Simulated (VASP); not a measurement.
# GaGe (Fm-3m) in VASP: single point with PBE

Aim: the single point of GaGe with PBE.

All numbers are computed with VASP 6.6.1; they aren't measurements. Logs are shortened: lines on timing, memory, paths and dates and some standing lists are left out, and cuts for length are marked.

## 1. The cell of the first run

The structure is cubic, space group Fm-3m (No. 225). The conventional cell has a = 5.149 Å, b = 5.149 Å, c = 5.149 Å, α = 90.00°, β = 90.00°, γ = 90.00°. Within 3.4 Å of Ge (site symmetry m-3m) lie 6 Ga at 2.57 Å. Ga (site symmetry m-3m) has 6 Ge at 2.57 Å within 3.4 Å.

## 2. Single point, PBE

Input file POSCAR:

```
GaGe
1.0
    0.0000000000      2.5745640000      2.5745640000
    2.5745640000      0.0000000000      2.5745640000
    2.5745640000      2.5745640000      0.0000000000
Ge Ga
1 1
Direct
    0.0000000000      0.0000000000      0.0000000000
    0.5000000000      0.5000000000      0.5000000000
```

Input file INCAR.step1:

```
SYSTEM = GaGe
PREC = Accurate
ENCUT = 410
EDIFF = 1E-6
ISMEAR = -1
SIGMA = 0.1
LREAL = .False.
LASPH = .True.
NELM = 120
ALGO = Normal
ISIF = 2
LWAVE = .False.
LCHARG = .True.
GGA = PE
NBANDS = 20
GGA_COMPAT = .False.
NEDOS = 2001
LORBIT = 11
```

Input file KPOINTS.step1:

```
Automatic mesh
0
Gamma
  11 11 11
  0 0 0
```

Input file INCAR.step2:

```
SYSTEM = GaGe
PREC = Accurate
ENCUT = 410
EDIFF = 1E-6
ISMEAR = -5
SIGMA = 0.1
LREAL = .False.
LASPH = .True.
NELM = 120
ALGO = Normal
ISIF = 2
LWAVE = .False.
LCHARG = .False.
GGA = PE
LORBIT = 11
NBANDS = 20
NEDOS = 2001
ICHARG = 11
GGA_COMPAT = .False.
```

Input file KPOINTS.step2:

```
Automatic mesh
0
Gamma
  17 17 17
  0 0 0
```

Potentials or basis: VASP PAW PBE potentials, release 64 (Ge_d, Ga_d).

Command:

```
$ cat potpaw_PBE.64/Ge_d/POTCAR potpaw_PBE.64/Ga_d/POTCAR > POTCAR
$ cp INCAR.step1 INCAR
$ cp KPOINTS.step1 KPOINTS
$ mpirun -np 1 vasp_std > vasp.out
$ cp INCAR.step2 INCAR
$ cp KPOINTS.step2 KPOINTS
$ mpirun -np 1 vasp_std > vasp.out
```

OUTCAR:

```text
SYSTEM = GaGe
   PREC = Accurate
   ENCUT = 410
   EDIFF = 1E-6
   ISMEAR = -5
   LREAL = .False.
   LASPH = .True.
   NELM = 120
   ISIF = 2
   GGA = PE
   LORBIT = 11
   ICHARG = 11

 ion  position               nearest neighbor table
   1  0.000  0.000  0.000-   2 2.57   2 2.57   2 2.57   2 2.57   2 2.57   2 2.57
   2  0.500  0.500  0.500-   1 2.57   1 2.57   1 2.57   1 2.57   1 2.57   1 2.57

  LATTYP: Found a face centered cubic cell.
 ALAT       =     5.1491280000

  Lattice vectors:

 A1 = (   0.0000000000,   2.5745640000,   2.5745640000)
 A2 = (   2.5745640000,   0.0000000000,   2.5745640000)
 A3 = (   2.5745640000,   2.5745640000,   0.0000000000)

Analysis of symmetry for initial positions (statically):
=====================================================================
 Subroutine PRICEL returns:
 Original cell was already a primitive cell.

 Routine SETGRP: Setting up the symmetry group for a
 face centered cubic supercell.

 Subroutine GETGRP returns: Found 48 space group operations
 (whereof 48 operations were pure point group operations)
 out of a pool of 48 trial point group operations.

The static configuration has the point symmetry O_h .

Analysis of symmetry for dynamics (positions and initial velocities):
=====================================================================
 Subroutine PRICEL returns:
 Original cell was already a primitive cell.

 Routine SETGRP: Setting up the symmetry group for a
 face centered cubic supercell.

 Subroutine GETGRP returns: Found 48 space group operations
 (whereof 48 operations were pure point group operations)
 out of a pool of 48 trial point group operations.

The dynamic configuration has the point symmetry O_h .

 Subroutine INISYM returns: Found 48 space group operations
 (whereof 48 operations are pure point group operations),
 and found     1 'primitive' translations

----------------------------------------------------------------------------------------

                                     Primitive cell

  volume of cell :      34.1304

  direct lattice vectors                    reciprocal lattice vectors
     0.000000000  2.574564000  2.574564000    -0.194207641  0.194207641  0.194207641
     2.574564000  0.000000000  2.574564000     0.194207641 -0.194207641  0.194207641
     2.574564000  2.574564000  0.000000000     0.194207641  0.194207641 -0.194207641

  length of vectors
     3.640983326  3.640983326  3.640983326     0.336377501  0.336377501  0.336377501

  position of ions in fractional coordinates (direct lattice)
     0.000000000  0.000000000  0.000000000
     0.500000000  0.500000000  0.500000000

  ion indices of the primitive-cell ions
   primitive index   ion index
                 1           1
                 2           2

----------------------------------------------------------------------------------------

 KPOINTS: Automatic mesh

Automatic generation of k-mesh.
 Grid dimensions read from file:
 generate k-points for:   17   17   17

 Generating k-lattice:

  Cartesian coordinates                     Fractional coordinates (reciprocal lattice)
    -0.011423979  0.011423979  0.011423979     0.058823529  0.000000000  0.000000000
     0.011423979 -0.011423979  0.011423979     0.000000000  0.058823529  0.000000000
     0.011423979  0.011423979 -0.011423979     0.000000000  0.000000000  0.058823529

  Length of vectors
     0.019786912  0.019786912  0.019786912

  Shift w.r.t. Gamma in fractional coordinates (k-lattice)
     0.000000000  0.000000000  0.000000000

 TETIRR: Found    693 inequivalent tetrahedra from    29478

 Subroutine IBZKPT returns following result:
 ===========================================

 Found    165 irreducible k-points:

 Following reciprocal coordinates:
            Coordinates               Weight
  0.000000  0.000000  0.000000      1.000000
  0.058824  0.000000  0.000000      8.000000
  0.117647  0.000000  0.000000      8.000000
  0.176471  0.000000  0.000000      8.000000
  0.235294  0.000000  0.000000      8.000000
  0.294118  0.000000  0.000000      8.000000
[... 16 lines left out ...]
 -0.176471  0.058824  0.000000     24.000000
 -0.117647  0.058824  0.000000     24.000000
 [... further k-points ...]
   k-points           NKPTS =    165   k-points in BZ     NKDIM =    165   number of bands    NBANDS=     20
   number of dos      NEDOS =   2001   number of ions     NIONS =      2
   total plane-waves  NPLWV =  13824
   dimension x,y,z NGX =    24 NGY =   24 NGZ =   24
   dimension x,y,z NGXF=    48 NGYF=   48 NGZF=   48
   ions per type =               1   1
   NGX,Y,Z   is equivalent  to a cutoff of  10.96, 10.96, 10.96 a.u.
   NGXF,Y,Z  is equivalent  to a cutoff of  21.92, 21.92, 21.92 a.u.
 SYSTEM =  GaGe
   PREC   = accura    normal or accurate (medium, high low for compatibility)
   ISTART =      0    job   : 0-new  1-cont  2-samecut
   ICHARG =     11    charge: 1-file 2-atom 10-const
   ISPIN  =      1    spin polarized calculation?
   LNONCOLLINEAR =      F non collinear calculations
   LSORBIT =      F    spin-orbit coupling
   LASPH  =      T    aspherical Exc in radial PAW
   ENCUT  =  410.0 eV  30.13 Ry    5.49 a.u.   6.01  6.01  6.01*2*pi/ulx,y,z
   NELM   =    120;   NELMIN=  2; NELMDL=  0     # of ELM steps
   EDIFF  = 0.1E-05   stopping-criterion for ELM
   LREAL  =      F    real-space projection
   EDIFFG = 0.1E-04   stopping-criterion for IOM
   NSW    =      0    number of steps for IOM
   IBRION =     -1    ionic relax: 0-MD 1-quasi-New 2-CG
   NFREE  =      0    steps in history (QN), initial steepest desc. (CG)
   ISIF   =      2    stress and relaxation
   ISYM   =      2    0-nonsym 1-usesym 2-fastsym
   POTIM  = 0.5000    time-step for ionic-motion
   TEBEG  =    0.0;   TEEND  =   0.0 temperature during run
   PSTRESS=    0.0 pullay stress
   NELECT =      27.0000    total number of electrons
   NUPDOWN=      -1.0000    fix difference up-down
   EMIN   =  10.00;   EMAX   =-10.00  energy-range for DOS
   EFERMI =   0.00;   METHOD = LEGACY
   ISMEAR =    -5;   SIGMA  =   0.10  broadening in eV -4-tet -1-fermi 0-gaus
   EFERMI_NEDOS =   21; number of points for ismear=-14 and -15
   IALGO  =     38    algorithm
   IMIX   =      4    mixing-type and parameters
     AMIX     =   0.40;   BMIX     =  1.00
     AMIX_MAG =   1.60;   BMIX_MAG =  1.00
  volume/ion in A,a.u.               =      17.07       115.16
  Fermi-wavevector in a.u.,A,eV,Ry     =   1.514081  2.861198 31.190550  2.292441
  Thomas-Fermi vector in A             =   2.623786
   LORBIT       =     11    0 simple, 1 ext, 2 COOP (PROOUT), +10 PAW based schemes
   GGA     = PE    functional components
   LHFCALC =     F    Hartree Fock is set to
   AEXX    =    0.0000 exact exchange contribution
   IVDW    =     0    specifies the selected vdW correction
   LEPSILON=     F    determine dielectric tensor
   LRPA    =     F    only Hartree local field effects (RPA)
 non-spin polarized calculation
 Fermi weights with tetrahedron method with Bloechl corrections
  energy-cutoff  :      410.00
  volume of cell :       34.13
 maximum number of plane-waves:       654

 number of electron      26.9999996 magnetization

 Free energy of the ion-electron system (eV)
  ---------------------------------------------------
  ext. energy  EPLUGINS =         0.00000000
  ---------------------------------------------------
  free energy    TOTEN  =        -6.92052031 eV

  energy without entropy =       -6.92052031  energy(sigma->0) =       -6.92052031

 E-fermi :   6.8831     XC(G=0): -11.5725

 val. band max:        6.9761787194   @ k =  -0.4706   0.1765   0.0000
 cond. band min:       6.7734377618   @ k =  -0.4118   0.4118   0.0000
 fundamental gap:     -0.2027409576
 Fermi energy:         6.8831227351

 k-point     1 :       0.0000    0.0000    0.0000
  band No.  band energies     occupation
      1     -17.6463      2.00000
      2     -17.6463      2.00000
      3     -17.6203      2.00000
      4     -17.6203      2.00000
      5     -17.6203      2.00000
      6      -8.0515      2.00000
[... 12 lines left out ...]
     19      15.8704      0.00000
     20      15.8704      0.00000

 k-point     2 :       0.0588    0.0000    0.0000
  band No.  band energies     occupation
      1     -17.6460      2.00000
      2     -17.6460      2.00000
      3     -17.6201      2.00000
      4     -17.6198      2.00000
      5     -17.6198      2.00000
      6      -8.0529      2.00000
[... 12 lines left out ...]
     19      15.4192      0.00000
     20      15.4195      0.00000

 k-point     3 :       0.1176    0.0000    0.0000
  band No.  band energies     occupation
      1     -17.6456      2.00000
      2     -17.6456      2.00000
      3     -17.6199      2.00000
      4     -17.6187      2.00000
      5     -17.6187      2.00000
      6      -8.0580      2.00000
[... 12 lines left out ...]
     19      15.3160      0.00000
     20      15.3165      0.00000

 k-point     4 :       0.1765    0.0000    0.0000
  band No.  band energies     occupation
      1     -17.6452      2.00000
      2     -17.6452      2.00000
      3     -17.6194      2.00000
      4     -17.6169      2.00000
      5     -17.6169      2.00000
      6      -8.0662      2.00000
[... 12 lines left out ...]
     19      15.3740      0.00000
     20      15.9025      0.00000

 k-point     5 :       0.2353    0.0000    0.0000
  band No.  band energies     occupation
      1     -17.6447      2.00000
      2     -17.6447      2.00000
      3     -17.6187      2.00000
      4     -17.6145      2.00000
      5     -17.6145      2.00000
      6      -8.0764      2.00000
[... 12 lines left out ...]
     19      16.2452      0.00000
     20      16.7035      0.00000
[... 353 lines left out ...]
      6      -8.0946      2.00000
[... 12 lines left out ...]
     19      17.1145      0.00000
     20      17.4141      0.00000

 k-point    22 :      -0.2353    0.0588    0.0000
  band No.  band energies     occupation
      1     -17.6446      2.00000
      2     -17.6445      2.00000
      3     -17.6186      2.00000
      4     -17.6141      2.00000
      5     -17.6126      2.00000
      6      -8.0852      2.00000
[... 12 lines left out ...]
     19      16.0226      0.00000
     20      16.4550      0.00000

 k-point    23 :      -0.1765    0.0588    0.0000
  band No.  band energies     occupation
      1     -17.6449      2.00000
      2     -17.6449      2.00000
      3     -17.6193      2.00000
      4     -17.6164      2.00000
      5     -17.6150      2.00000
      6      -8.0749      2.00000
[... 12 lines left out ...]
     19      15.5348      0.00000
     20      15.6981      0.00000

 k-point    24 :      -0.1176    0.0588    0.0000
  band No.  band energies     occupation
      1     -17.6455      2.00000
      2     -17.6453      2.00000
      3     -17.6200      2.00000
      4     -17.6182      2.00000
      5     -17.6172      2.00000
      6      -8.0655      2.00000
[... 12 lines left out ...]
     19      15.1704      0.00000
     20      15.9221      0.00000

 [... further k-points ...]
[... 5 lines left out ...]
  --------------------------------------------------------------------------------------
  -------------------------------------------------------------------------------------
  Total        2.5472360      2.5472360      2.5472360     -0.0000000     -0.0000000      0.0000000
  in kB      119.5745316    119.5745316    119.5745316     -0.0000000     -0.0000000      0.0000000
  external PRESSURE =     119.5745316 kB  Pullay stress =       0.0000000 kB

 VOLUME and BASIS-vectors are now :
 -----------------------------------------------------------------------------
  energy-cutoff  :      410.00
  volume of cell :       34.13
      direct lattice vectors                 reciprocal lattice vectors
     0.000000000  2.574564000  2.574564000    -0.194207641  0.194207641  0.194207641
     2.574564000  0.000000000  2.574564000     0.194207641 -0.194207641  0.194207641
     2.574564000  2.574564000  0.000000000     0.194207641  0.194207641 -0.194207641

 POSITION                                       TOTAL-FORCE (eV/Angst)
 -----------------------------------------------------------------------------------
      0.00000      0.00000      0.00000         0.000000      0.000000      0.000000
      2.57456      2.57456      2.57456        -0.000000     -0.000000     -0.000000
 -----------------------------------------------------------------------------------
    total drift:                                0.000000     -0.000000      0.000000

  FREE ENERGIE OF THE ION-ELECTRON SYSTEM (eV)
  ---------------------------------------------------
  free  energy   TOTEN  =        -6.9205203087 eV

  energy  without entropy=       -6.9205203087  energy(sigma->0) =       -6.92052031

 total charge

# of ion       s       p       d       tot
------------------------------------------
    1        1.200   1.156  10.027  12.383
    2        0.960   0.764   9.985  11.709
--------------------------------------------------
tot          2.161   1.919  20.013  24.093
```

Run time: 47 s. Hardware: 1 thread of Intel Xeon 8481C, shared host; peak memory 0.19 GiB.

What came out:

- Valence electrons inside the program's atomic spheres: Ge 12.38; Ga 11.71

Levels at points of the mesh, in eV from the Fermi level:
| k point | band 11 | band 12 | band 13 | band 14 | band 15 | band 16 | band 17 | band 18 |
| --- | --- | --- | --- | --- | --- | --- | --- | --- |
| (0.00, 0.00, 0.00) | -12.96 | 1.53 | 1.53 | 1.53 | 3.45 | 7.87 | 7.87 | 7.87 |

Caveat: an odd number of electrons without spin polarisation forces a metal; a magnetic or distorted state may lie lower.
